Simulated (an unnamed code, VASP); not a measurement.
BeGeSb2: VASP beside the unnamed code

```
CELL_PARAMETERS angstrom
4.17452 0.00000 0.00000
0.00000 4.17452 0.00000
0.00000 0.00000 5.83469
ATOMIC_POSITIONS crystal
Be 0.00000 0.00000 0.00000
Sb 0.00000 0.50000 0.21944
Sb 0.50000 0.00000 0.78056
Ge 0.50000 0.50000 0.50000
```

Alike in both runs: task single point; functional r2SCAN; k mesh 4 × 4 × 4; occupations fermi-dirac, width 0.02 eV; no spin polarisation.

```csv
,VASP,unnamed code
version,VASP 6.6.1,unnamed code
potentials or method,"VASP PAW PBE potentials, release 64 (Be, Sb, Ge_d)",plane waves
plane-wave cutoff (eV),520,500
valence electrons in the cell,26,46
```

The unnamed code gave:

| Property | Result |
| --- | --- |
| pressure (GPa) | 0.0 |
| rms of the force components (eV/Å) | 0.018 |

Problem. Which values does VASP return?

Solution. Pressure (GPa): 0.3; rms of the force components (eV/Å): 0.021.

VASP's potentials were made for PBE, not for r2SCAN. VASP's potentials hold 26 valence electrons a cell and the unnamed code's 46, so a difference there can come from the potentials and not from the codes.

The k mesh is coarse, so the values compare programs but aren't converged. Neither program's run includes spin-orbit coupling.

Cost of the runs:

- unnamed code: 3.5 s of wall time on 4 threads of an Arm Neoverse V1, started by `dft run input.yaml --threads 4 --pin off --max-ram 3686MiB --backend cpu --events-out ev --progress --plain --runs-dir out`.

Each run was timed once on a shared host, so it is rough. A run may also have computed things that aren't shown. The unnamed code was a development build.
